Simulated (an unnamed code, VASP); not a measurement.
# Two plane-wave programs on AgBr

```xyz
2
Lattice="0.0000 2.8861 2.8861 2.8861 0.0000 2.8861 2.8861 2.8861 0.0000" Properties=species:S:1:pos:R:3 pbc="T T T"
Ag    2.8861    2.8861    2.8861
Br    0.0000    0.0000    0.0000
```

Alike in both runs: task electric field gradients; functional PBE; k mesh 7 × 7 × 7; occupations fermi-dirac, width 0.03 eV; no spin polarisation.

|  | VASP | unnamed code |
| --- | --- | --- |
| version | VASP 6.6.1 | unnamed code |
| potentials or method | VASP PAW PBE potentials, release 64 (Ag, Br) | PAW with the unnamed code's default frozen-core files, scalar-relativistic |
| plane-wave cutoff (eV) | 400 | 420 |
| valence electrons in the cell | 18 | 26 |

|  | VASP | unnamed code | unnamed code less VASP |
| --- | --- | --- | --- |
| pressure (GPa) | 1.3 | 1.5 | +0.24 |

VASP's potentials hold 18 valence electrons a cell and the unnamed code's 26, so a difference there can come from the potentials and not from the codes.

Cost of the runs:

- unnamed code: 8.2 s of wall time on 1 thread of an Intel Xeon 6975P-C (Granite Rapids), started by `dft run input.yaml --threads 1 --pin off --max-ram 3072MiB --backend cpu --events-out ev --progress --plain --runs-dir out`.

Each run was timed once on a shared host, so it is rough. A run may also have computed things that aren't shown. The unnamed code was a development build. These times show the scale of the cost.
